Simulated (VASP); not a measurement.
Input of a VASP 6.6.1 run:

POSCAR

```
Mo
1.0
   -1.6966800000      1.6966800000      1.5081600000
    1.6966800000     -1.6966800000      1.5081600000
    1.6966800000      1.6966800000     -1.5081600000
Mo
1
Direct
    0.0000000000      0.0000000000      0.0000000000
```

File INCAR.step1:

```
PREC = Accurate
ENCUT = 520
ISMEAR = 0
SIGMA = 0.15
LREAL = False
LASPH = True
NELM = 60
NBANDS = 13
GGA = PE
ALGO = Normal
EDIFF = 1E-4
LWAVE = True
LCHARG = False
```

INCAR.step2

```
PREC = Accurate
ENCUT = 520
EDIFF = 1E-6
ISMEAR = 0
SIGMA = 0.15
LREAL = False
LASPH = True
NELM = 60
ALGO = Normal
ISIF = 2
LWAVE = False
LCHARG = False
METAGGA = R2SCAN
LMIXTAU = True
NBANDS = 13
ISTART = 1
```

KPOINTS

```
Automatic mesh
0
Gamma
  22 22 22
```

Potentials or basis: VASP PAW PBE potentials, release 64 (Mo_sv).

Command:

```bash
$ cat potpaw_PBE.64/Mo_sv/POTCAR > POTCAR
$ cp INCAR.step1 INCAR
$ mpirun -np 1 vasp_std > vasp.out
$ cp INCAR.step2 INCAR
$ mpirun -np 1 vasp_std > vasp.out
```

Task: Predict the pressure.

Result: -20.5 GPa.

Task: Estimate the band gap on the k mesh.

Result: Zero (bands 7 and 8 overlap by 4.73 eV).

Stress tensor (GPa, compression positive):
```
-29.87   0.00   0.00
  0.00 -29.87   0.00
  0.00   0.00  -1.88
```

Caveat: the cell differs from its parent crystal (strain +0.080 along x and y, -0.040 along z); the stress differs along the axes, from -30 to -2 GPa; the PAW data sets were made with another functional, which shifts forces and pressure a little.

Time and hardware: the r2SCAN single point behind this needed 6.5 min (wall time) on one MPI rank of Intel Xeon 6975P-C (Granite Rapids). The host was shared with other jobs, which can slow a run.
